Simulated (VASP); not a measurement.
Wanted: the native input for a VASP 6.6.1 run.

```
Task                   : single point
Functional             : PBE
Dispersion             : D3(BJ)
Potentials or basis    : VASP PAW PBE potentials, release 64 (Hf_pv, S)
Cutoff                 : 400 eV
k mesh                 : 9 × 9 × 1
Occupations            : gaussian, width 0.02 eV
Spin                   : no spin polarisation
Dipole correction      : yes
Further INCAR settings : ALGO = Normal; EDIFF = 1e-06; NBANDS = 18; NELMDL = -8
```

The structure of HfS2 lies in POSCAR:

```
HfS2
1.0
    3.4010000000      0.0000000000      0.0000000000
   -1.7005000000      2.9453523983      0.0000000000
    0.0000000000      0.0000000000     32.0000000000
Hf S
1 2
Direct
    0.0000000000      0.0000000000      0.5000000000
    0.3333333333      0.6666666667      0.5490312500
    0.6666666667      0.3333333333      0.4509687500
```

These files were run (other wordings do the same):

INCAR

```
ALGO = Normal
DIPOL = 0.5 0.5 0.500
EDIFF = 1E-6
ENCUT = 400
GGA = PE
GGA_COMPAT = F
IDIPOL = 3
ISIF = 2
ISMEAR = 0
IVDW = 12
LASPH = T
LCHARG = T
LDIPOL = T
LELF = T
LREAL = F
LVACPOTAV = T
LVHAR = T
LWAVE = F
NBANDS = 18
NELM = 120
NELMDL = -8
PREC = Accurate
SIGMA = 0.02
```

KPOINTS

```
k-points
0
Gamma
  9 9 1
```

Potentials or basis: VASP PAW PBE potentials, release 64 (Hf_pv, S).

Run with:

```sh
$ cat potpaw_PBE.64/Hf_pv/POTCAR potpaw_PBE.64/S/POTCAR > POTCAR
$ mpirun -np 1 vasp_std > vasp.out
```

It gave:

```yaml
Largest_force: 0.358 eV/Å
Band_gap_on_the_k_mesh: 0.28 eV (least direct gap 1.37 eV)
Dispersion_energy_per_atom: -0.255 eV
```

Caveat: semilocal functionals underestimate gaps, and a narrow one can read as zero; spin-orbit coupling is left out, which moves the levels of the heavy elements.

It took 90 s on 1 thread of Intel Xeon 8481C, with other jobs on the host, peak memory 0.35 GiB.
